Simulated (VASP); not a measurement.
# KI (Fm-3m) in VASP: elastic constants with PBE+D3(BJ)

Aim: the elastic constants of KI with PBE+D3(BJ).

All numbers are computed with VASP 6.6.1; they aren't measurements. Logs are shortened: lines on timing, memory, paths and dates and some standing lists are left out, and cuts for length are marked.

## Step 1: The cell of the first run

Symmetry: Fm-3m, No. 225, cubic system. The conventional cell has a = 7.004 Å, b = 7.004 Å, c = 7.004 Å, α = 90.00°, β = 90.00°, γ = 90.00°. K (site symmetry m-3m) has 6 I at 3.50 Å within 4.6 Å. I (site symmetry m-3m) has 6 K at 3.50 Å within 4.6 Å.

## Step 2: Elastic constants, PBE+D3(BJ)

Contents of INCAR:

```
PREC     = Accurate       # precision mode
ENCUT    = 500            # plane-wave cutoff, eV
EDIFF    = 1E-8           # SCF threshold, eV
ISMEAR   = 0              # smearing method
SIGMA    = 0.01           # smearing width, eV
LREAL    = False          # projectors in reciprocal space
LASPH    = True           # aspherical terms in the spheres
NELM     = 120            # most SCF steps
ALGO     = Normal         # electronic algorithm
ISIF     = 3              # what is computed and relaxed
LWAVE    = False          # write WAVECAR
LCHARG   = True           # write CHGCAR
GGA      = PE             # functional
IVDW     = 12             # dispersion correction
NBANDS   = 15             # bands
IBRION   = 6              # ionic algorithm
NFREE    = 2            
POTIM    = 0.015          # step
NSW      = 1              # ionic steps
GGA_COMPAT= False
```

Contents of KPOINTS:

```
Automatic mesh
0
Gamma
  6 6 6
```

Contents of POSCAR:

```
KI
1.0
    0.0000000000      3.5018000000      3.5018000000
    3.5018000000      0.0000000000      3.5018000000
    3.5018000000      3.5018000000      0.0000000000
K I
1 1
Direct
    0.0000000000      0.0000000000      0.0000000000
    0.5000000000      0.5000000000      0.5000000000
```

Potentials or basis: VASP PAW PBE potentials, release 64 (K_sv, I).

Run with:

```console
$ cat potpaw_PBE.64/K_sv/POTCAR potpaw_PBE.64/I/POTCAR > POTCAR
$ mpirun -np 1 vasp_std > vasp.out
```

OUTCAR:

```text
PREC = Accurate
   ENCUT = 500
   EDIFF = 1E-8
   ISMEAR = 0
   LREAL = False
   LASPH = True
   NELM = 120
   ISIF = 3
   GGA = PE
   IVDW = 12
   IBRION = 6
   NFREE = 2
   POTIM = 0.015
   NSW = 1
 IVDW          = 12

 ion  position               nearest neighbor table
   1  0.000  0.000  0.000-   2 3.50   2 3.50   2 3.50   2 3.50   2 3.50   2 3.50
   2  0.500  0.500  0.500-   1 3.50   1 3.50   1 3.50   1 3.50   1 3.50   1 3.50

  LATTYP: Found a face centered cubic cell.
 ALAT       =     7.0036000000

  Lattice vectors:

 A1 = (   0.0000000000,   3.5018000000,   3.5018000000)
 A2 = (   3.5018000000,   0.0000000000,   3.5018000000)
 A3 = (   3.5018000000,   3.5018000000,   0.0000000000)

Analysis of symmetry for initial positions (statically):
=====================================================================
 Subroutine PRICEL returns:
 Original cell was already a primitive cell.

 Routine SETGRP: Setting up the symmetry group for a
 face centered cubic supercell.

 Subroutine GETGRP returns: Found 48 space group operations
 (whereof 48 operations were pure point group operations)
 out of a pool of 48 trial point group operations.

The static configuration has the point symmetry O_h .

Analysis of symmetry for dynamics (positions and initial velocities):
=====================================================================
 Subroutine PRICEL returns:
 Original cell was already a primitive cell.

 Routine SETGRP: Setting up the symmetry group for a
 face centered cubic supercell.

 Subroutine GETGRP returns: Found 48 space group operations
 (whereof 48 operations were pure point group operations)
 out of a pool of 48 trial point group operations.

The dynamic configuration has the point symmetry O_h .

 Subroutine INISYM returns: Found 48 space group operations
 (whereof 48 operations are pure point group operations),
 and found     1 'primitive' translations

----------------------------------------------------------------------------------------

                                     Primitive cell

  volume of cell :      85.8824

  direct lattice vectors                    reciprocal lattice vectors
     0.000000000  3.501800000  3.501800000    -0.142783711  0.142783711  0.142783711
     3.501800000  0.000000000  3.501800000     0.142783711 -0.142783711  0.142783711
     3.501800000  3.501800000  0.000000000     0.142783711  0.142783711 -0.142783711

  length of vectors
     4.952293053  4.952293053  4.952293053     0.247308642  0.247308642  0.247308642

  position of ions in fractional coordinates (direct lattice)
     0.000000000  0.000000000  0.000000000
     0.500000000  0.500000000  0.500000000

  ion indices of the primitive-cell ions
   primitive index   ion index
                 1           1
                 2           2

----------------------------------------------------------------------------------------

 KPOINTS: Automatic mesh

Automatic generation of k-mesh.
 Grid dimensions read from file:
 generate k-points for:    6    6    6

 Generating k-lattice:

  Cartesian coordinates                     Fractional coordinates (reciprocal lattice)
    -0.023797285  0.023797285  0.023797285     0.166666667  0.000000000  0.000000000
     0.023797285 -0.023797285  0.023797285     0.000000000  0.166666667  0.000000000
     0.023797285  0.023797285 -0.023797285     0.000000000  0.000000000  0.166666667

  Length of vectors
     0.041218107  0.041218107  0.041218107

  Shift w.r.t. Gamma in fractional coordinates (k-lattice)
     0.000000000  0.000000000  0.000000000

 Subroutine IBZKPT returns following result:
 ===========================================

 Found     16 irreducible k-points:

 Following reciprocal coordinates:
            Coordinates               Weight
  0.000000  0.000000  0.000000      1.000000
  0.166667  0.000000  0.000000      8.000000
  0.333333  0.000000  0.000000      8.000000
  0.500000  0.000000  0.000000      4.000000
  0.166667  0.166667  0.000000      6.000000
  0.333333  0.166667  0.000000     24.000000
[... 8 lines left out ...]
 -0.333333  0.333333  0.166667     24.000000
 -0.333333  0.500000  0.166667     12.000000
   k-points           NKPTS =     16   k-points in BZ     NKDIM =     16   number of bands    NBANDS=     15
   number of dos      NEDOS =    301   number of ions     NIONS =      2
   total plane-waves  NPLWV =  46656
   dimension x,y,z NGX =    36 NGY =   36 NGZ =   36
[... 26 lines left out ...]
   NUPDOWN=      -1.0000    fix difference up-down
   EMIN   =  10.00;   EMAX   =-10.00  energy-range for DOS
   EFERMI =   0.00;   METHOD = LEGACY
   ISMEAR =     0;   SIGMA  =   0.01  broadening in eV -4-tet -1-fermi 0-gaus
   EFERMI_NEDOS =   21; number of points for ismear=-14 and -15
   IALGO  =     38    algorithm
   IMIX   =      4    mixing-type and parameters
     AMIX     =   0.40;   BMIX     =  1.00
     AMIX_MAG =   1.60;   BMIX_MAG =  1.00
  volume/ion in A,a.u.               =      42.94       289.78
  Fermi-wavevector in a.u.,A,eV,Ry     =   0.935004  1.766901 11.894656  0.874233
  Thomas-Fermi vector in A             =   2.061867
   LORBIT       =      0    0 simple, 1 ext, 2 COOP (PROOUT), +10 PAW based schemes
   GGA     = PE    functional components
   LHFCALC =     F    Hartree Fock is set to
   AEXX    =    0.0000 exact exchange contribution
   IVDW    =    12    specifies the selected vdW correction
   LEPSILON=     F    determine dielectric tensor
   LRPA    =     F    only Hartree local field effects (RPA)
 finite differences with symmetry
 non-spin polarized calculation
 Gauss-broadening in eV      SIGMA  =   0.01
  energy-cutoff  :      500.00
  volume of cell :       85.88
 maximum number of plane-waves:      2202
   NGX = 19   NGY = 19   NGZ = 19

--------------------------------------- Ionic step        1  -------------------------------------------

 number of electron      15.9999997 magnetization

 Free energy of the ion-electron system (eV)
  ---------------------------------------------------
  ext. energy  EPLUGINS =         0.00000000
  ---------------------------------------------------
  free energy    TOTEN  =        -5.54468463 eV

  energy without entropy =       -5.54468463  energy(sigma->0) =       -5.54468463

------------------------ aborting loop because EDIFF is reached ----------------------------------------

 Edisp (eV)   -0.46704

 E8    (eV) :    -0.2257
[... 105 lines left out ...]
  FREE ENERGIE OF THE ION-ELECTRON SYSTEM (eV)
  ---------------------------------------------------
  free  energy   TOTEN  =        -6.0092197232 eV

  energy  without entropy=       -6.0092197232  energy(sigma->0) =       -6.00921972

[... ionic steps 4 to 14 ...]

--------------------------------------- Ionic step       15  -------------------------------------------

 number of electron      15.9999998 magnetization

------------------------ aborting loop because EDIFF is reached ----------------------------------------
[... 75 lines left out ...]
--------------------------------------- Ionic step       17  -------------------------------------------

 number of electron      15.9999997 magnetization

 Free energy of the ion-electron system (eV)
  ---------------------------------------------------
  ext. energy  EPLUGINS =         0.00000000
  ---------------------------------------------------
  free energy    TOTEN  =        -5.54454677 eV

  energy without entropy =       -5.54454677  energy(sigma->0) =       -5.54454677

 E-fermi :  -0.1862     XC(G=0):  -7.2815

 val. band max:       -0.2758975768   @ k =   0.0000   0.0000   0.0000
 cond. band min:       3.7495924229   @ k =   0.0000   0.0000   0.0000
 fundamental gap:      4.0254899997
 Fermi energy:        -0.1861610951

 k-point     1 :       0.0000    0.0000    0.0000
  band No.  band energies     occupation
      1     -28.7325      2.00000
      2     -12.2235      2.00000
      3     -12.2235      2.00000
      4     -12.2235      2.00000
      5     -10.8186      2.00000
      6      -0.2759      2.00000
      7      -0.2759      2.00000
      8      -0.2759      2.00000
      9       3.7496      0.00000
     10       6.2090      0.00000
     11       6.2090      0.00000
     12       6.2090      0.00000
     13       6.9440      0.00000
     14       6.9444      0.00000
[... 401 lines left out ...]
      2     -12.3203      2.00000
      3     -12.2598      2.00000
      4     -12.2332      2.00000
      5     -10.5716      2.00000
      6      -1.2345      2.00000
      7      -1.0621      2.00000
      8      -0.6756      2.00000
      9       5.7144      0.00000
     10       6.8013      0.00000
     11       6.9524      0.00000
     12       8.0261      0.00000
     13       8.3015      0.00000
     14       8.5736      0.00000
     15       9.9567      0.00000

 [... further k-points ...]

------------------------ aborting loop because EDIFF is reached ----------------------------------------

 Edisp (eV)   -0.46704

 E8    (eV) :    -0.2257
[... 25 lines left out ...]
  FREE ENERGIE OF THE ION-ELECTRON SYSTEM (eV)
  ---------------------------------------------------
  free  energy   TOTEN  =        -6.0115863728 eV

  energy  without entropy=       -6.0115863728  energy(sigma->0) =       -6.01158637

 INTERNAL STRAIN TENSORS FROM STRAINED CELLS
 ============================================

 INTERNAL STRAIN TENSOR FOR ION    1 for displacements in x,y,z  (eV/Angst):
          X           Y           Z          XY          YZ          ZX
  --------------------------------------------------------------------------------
  x     0.00000     0.00000     0.00000    -0.00000    -0.00000     0.00000
  y     0.00000     0.00000    -0.00000    -0.00000    -0.00000     0.00000
  z    -0.00000    -0.00000     0.00000     0.00000    -0.00000     0.00000

 INTERNAL STRAIN TENSORS FROM DISPLACED ATOMS
 ============================================

 INTERNAL STRAIN TENSOR FOR ION    1 for displacements in x,y,z  (eV/Angst):
          X           Y           Z          XY          YZ          ZX
  --------------------------------------------------------------------------------
  x     0.00000     0.00000     0.00000     0.00000     0.00000     0.00000
  y     0.00000     0.00000     0.00000     0.00000     0.00000     0.00000
  z     0.00000     0.00000     0.00000     0.00000     0.00000     0.00000

 INTERNAL STRAIN TENSOR FOR ION    2 for displacements in x,y,z  (eV/Angst):
          X           Y           Z          XY          YZ          ZX
  --------------------------------------------------------------------------------
  x     0.00000     0.00000     0.00000     0.00000     0.00000     0.00000
  y     0.00000     0.00000     0.00000     0.00000     0.00000     0.00000
  z     0.00000     0.00000     0.00000     0.00000     0.00000     0.00000

 Eigenvectors and eigenvalues of the dynamical matrix
 ----------------------------------------------------

   1 f  =    3.173421 THz    19.939195 2PiTHz  105.853947 cm-1    13.124211 meV
             X         Y         Z           dx          dy          dz
      0.000000  0.000000  0.000000     0.874188    0.000000    0.000000
      3.501800  3.501800  3.501800    -0.485588    0.000000    0.000000
[... 21 lines left out ...]
   6 f/i=    0.001005 THz     0.006312 2PiTHz    0.033509 cm-1     0.004155 meV
             X         Y         Z           dx          dy          dz
      0.000000  0.000000  0.000000    -0.159354   -0.245611    0.387398
      3.501800  3.501800  3.501800    -0.286880   -0.442164    0.697420

--------------------------------------------------------------------------------------------------------

 ELASTIC MODULI CONTR FROM IONIC RELAXATION (kBar)
 Direction    XX          YY          ZZ          XY          YZ          ZX
 --------------------------------------------------------------------------------
 XX           0.0000      0.0000      0.0000      0.0000      0.0000      0.0000
 YY           0.0000      0.0000      0.0000      0.0000      0.0000      0.0000
 ZZ           0.0000      0.0000      0.0000      0.0000      0.0000      0.0000
 XY           0.0000      0.0000      0.0000      0.0000      0.0000      0.0000
 YZ           0.0000      0.0000      0.0000      0.0000      0.0000      0.0000
 ZX           0.0000      0.0000      0.0000      0.0000      0.0000      0.0000
 --------------------------------------------------------------------------------

 TOTAL ELASTIC MODULI (kBar)
 Direction    XX          YY          ZZ          XY          YZ          ZX
 --------------------------------------------------------------------------------
 XX         340.6520     28.3966     28.3966     -0.0000     -0.0000      0.0000
 YY          28.3966    340.6520     28.3966      0.0000     -0.0000     -0.0000
 ZZ          28.3966     28.3966    340.6520      0.0000      0.0000      0.0000
 XY          -0.0000      0.0000      0.0000     32.6366      0.0000      0.0000
 YZ          -0.0000     -0.0000      0.0000      0.0000     32.6366      0.0000
 ZX           0.0000     -0.0000      0.0000      0.0000      0.0000     32.6366
 --------------------------------------------------------------------------------
```

Wall time 7.7 min (1 thread of Intel Xeon (Emerald Rapids), shared host); peak memory 0.32 GiB.

What came out:

| Item | Value |
| --- | --- |
| Elastic constants C11, C12, C44 | 34, 3, 3 GPa |
| Voigt bulk modulus | 13 GPa |
| Highest phonon frequency at Γ, LO-TO splitting left out | 106 cm⁻¹ |
| Dispersion energy per atom | -0.234 eV |

Phonon frequencies in cm⁻¹ (negative: imaginary):
```
              q point        frequencies
(0.000, 0.000, 0.000)  0 0 0 106 106 106
```

Elastic tensor in Voigt notation (GPa, in the Cartesian axes of the cell as first typed):
```
34  3  3  0  0  0
 3 34  3  0  0  0
 3  3 34  0  0  0
 0  0  0  3  0  0
 0  0  0  0  3  0
 0  0  0  0  0  3
```

Clamped-ion elastic tensor (GPa):
```
34  3  3  0  0  0
 3 34  3  0  0  0
 3  3 34  0  0  0
 0  0  0  3  0  0
 0  0  0  0  3  0
 0  0  0  0  0  3
```

On the elastic constants: the cell is under a pressure of 0.04 GPa, the mean of the first three numbers on OUTCAR's first "in kB" line. VASP's IBRION = 6 tables leave the pressure out of the nine constants of the upper-left block (C11, C12, …, C33). This is a convention, and it matters only for a stressed cell: the moduli and the test of stability need the slopes of stress against strain, which include it. So 0.04 GPa was added to those nine, and the others, such as C44, are unchanged. The table in the OUTCAR excerpt is as VASP printed it.

Caveat: spin-orbit coupling is left out, which moves the levels of the heavy elements.
